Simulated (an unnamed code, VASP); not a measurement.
**Two plane-wave programs on Cu5Ru7Au8**

```
Cu Ru Au
1.0
    -5.86995    3.91895    1.95913
     5.88376    3.95838   -1.99812
    -1.95602   -3.91438   -5.88507
Cu Ru Au
5 7 8
Direct
  0.59691 0.19231 0.80390
  0.39709 0.80148 0.19639
  0.83684 0.94509 0.28774
  0.50610 0.50706 0.01019
  0.94778 0.65817 0.11215
  0.14479 0.04718 0.67779
  0.18738 0.36442 0.59827
  0.24560 0.77061 0.48842
  0.70880 0.91020 0.58177
  0.30237 0.09177 0.41670
  0.73625 0.21855 0.50000
  0.81758 0.64126 0.41379
  0.05288 0.35646 0.91136
  0.09782 0.68743 0.78792
  0.54219 0.83567 0.88217
  0.65083 0.52835 0.70906
  0.36418 0.47122 0.32058
  0.00027 0.99547 0.00840
  0.45109 0.15824 0.10130
  0.90089 0.31602 0.21738
```

Alike in both runs: functional PBE; k mesh 4 × 4 × 4; occupations gaussian, width 0.1 eV; no spin polarisation.

The unnamed code relaxed the structure, and its values are those at the end. VASP's run is a single point on that final structure, the one shown.

|  | VASP | unnamed code |
| --- | --- | --- |
| version | VASP 6.6.1 | unnamed code |
| potentials or method | VASP PAW PBE potentials, release 64 (Cu, Ru_pv, Au) | scalar-relativistic, plane waves, PAW |
| plane-wave cutoff (eV) | 520 | 420 |
| valence electrons in the cell | 241 | 359 |

|  | VASP | unnamed code | unnamed code less VASP |
| --- | --- | --- | --- |
| gap on the k mesh at the Fermi level (eV) | none | none | - |
| pressure (GPa) | 0.0 | 0.0 | +0.06 |
| rms of the force components (eV/Å) | 0.015 | 0.009 | -0.0057 |

A gap of «none» marks a metal or a gap that the smearing closes. VASP's potentials hold 241 valence electrons a cell and the unnamed code's 359, so a difference there can come from the potentials and not from the codes.

Spin-orbit coupling is off throughout.

Cost of the runs:

|  | unnamed code | VASP |
| --- | --- | --- |
| wall time | 6.6 min | not given |
| run on | 4 threads | 1 core |
| processor | AMD EPYC 9R45 (Zen 5) | virtual AMD Turin |
| launch command | `dft run input.yaml --threads 4 --pin off --max-ram 9216MiB --backend cpu --events-out ev --progress --plain --runs-dir out` | `mpirun -np 1 vasp_std > vasp.out` |

Each run was timed once on a shared host, so it is rough. The unnamed code's time covers its whole relaxation, of 7 steps. The unnamed code was a development build. These times show the scale of the cost.
